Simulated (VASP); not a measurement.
A run of VASP 6.6.1 is set up as follows.

The input POSCAR:

```
Li2O
1.0
    0.0000000000      2.3498940425      2.3498940425
    2.3498940425      0.0000000000      2.3498940425
    2.3498940425      2.3498940425      0.0000000000
O Li
1 2
Direct
    0.0000000000      0.0000000000      0.0000000000
    0.2500000000      0.2500000000      0.2500000000
    0.7500000000      0.7500000000      0.7500000000
```

Contents of INCAR.step1:

```
ALGO     = Normal         # electronic algorithm
EDIFF    = 1E-6           # SCF threshold, eV
EDIFFG   = -0.005         # ionic threshold
EFERMI   = MIDGAP       
ENCUT    = 750            # plane-wave cutoff, eV
GGA_COMPAT= False        
IBRION   = 2              # ionic algorithm
ISIF     = 3              # what is computed and relaxed
ISMEAR   = 0              # smearing method
KPAR     = 4            
LASPH    = True           # aspherical terms in the spheres
LCHARG   = False          # write CHGCAR
LMIXTAU  = True         
LREAL    = False          # projectors in reciprocal space
LWAVE    = False          # write WAVECAR
METAGGA  = R2SCAN         # meta-GGA
NELM     = 120            # most SCF steps
NELMIN   = 4            
NSW      = 80             # ionic steps
POTIM    = 0.5            # step
PREC     = Accurate       # precision mode
SIGMA    = 0.03           # smearing width, eV
```

The input INCAR.step3:

```
ALGO     = Normal         # electronic algorithm
EDIFF    = 1E-6           # SCF threshold, eV
EFERMI   = MIDGAP       
ENCUT    = 750            # plane-wave cutoff, eV
GGA_COMPAT= False        
ISIF     = 2              # what is computed and relaxed
ISMEAR   = 0              # smearing method
KPAR     = 4            
LASPH    = True           # aspherical terms in the spheres
LCHARG   = False          # write CHGCAR
LMIXTAU  = True         
LREAL    = False          # projectors in reciprocal space
LWAVE    = False          # write WAVECAR
METAGGA  = R2SCAN         # meta-GGA
NELM     = 120            # most SCF steps
PREC     = Accurate       # precision mode
SIGMA    = 0.03           # smearing width, eV
```

The input KPOINTS:

```
Automatic mesh
0
Gamma
  7 7 7
  0 0 0
```

Potentials or basis: VASP PAW PBE potentials, release 64 (O, Li_sv).

The run is started by

```sh
$ cat potpaw_PBE.64/O/POTCAR potpaw_PBE.64/Li_sv/POTCAR > POTCAR
$ cp INCAR.step1 INCAR
$ cp POSCAR.step1 POSCAR
$ mpirun -np 4 vasp_std > vasp.out
$ cp CONTCAR POSCAR
$ mpirun -np 4 vasp_std > vasp.out
$ cp CONTCAR POSCAR
$ cp INCAR.step3 INCAR
$ mpirun -np 4 vasp_std > vasp.out
```

(1) Predict the relaxed cell.

(2) Predict the space group after relaxing (to 0.1 Å).

(3) Predict the band gap on the k mesh.

## Answers

(1) a = 3.234 Å, b = 3.234 Å, c = 3.234 Å, α = 60.00°, β = 60.00°, γ = 60.00°.

(2) Fm-3m (No. 225).

(3) 5.91 eV (least direct gap 6.34 eV).

Caveat: an odd mesh through Γ misses points on the zone boundary, where band edges can lie.

Cost: the r2SCAN cell relaxation behind this (3 atoms in its input) needed 88 s of wall time on 4 MPI ranks of Intel Xeon Platinum 8488C (Sapphire Rapids). The host was shared, so the time is rough.
